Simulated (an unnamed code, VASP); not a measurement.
Sc: VASP beside the unnamed code

```
Sc
1.0
     5.10006    0.00000    0.00000
    -2.55003    4.41678    0.00000
     0.00000    0.00000    3.21606
Sc
3
Direct
  0.00000 0.00000 0.00000
  0.33333 0.66667 0.50000
  0.66667 0.33333 0.50000
```

Alike in both runs: task single point; functional LDA; k mesh 8 × 8 × 11; occupations fermi-dirac, width 0.1 eV; no spin polarisation.

|  | VASP | unnamed code |
| --- | --- | --- |
| version | VASP 6.6.1 | unnamed code |
| potentials or method | VASP PAW LDA potentials, release 64 (Sc_sv), cutoff 520 eV | plane waves (420 eV) with PAW, scalar-relativistic |
| valence electrons in the cell | 33 | 33 |

|  | VASP | unnamed code | unnamed code less VASP |
| --- | --- | --- | --- |
| pressure (GPa) | -4.0 | -4.0 | -0.06 |

LDA's correlation is that of Perdew and Zunger in VASP and of Perdew and Wang (1992) in the unnamed code.
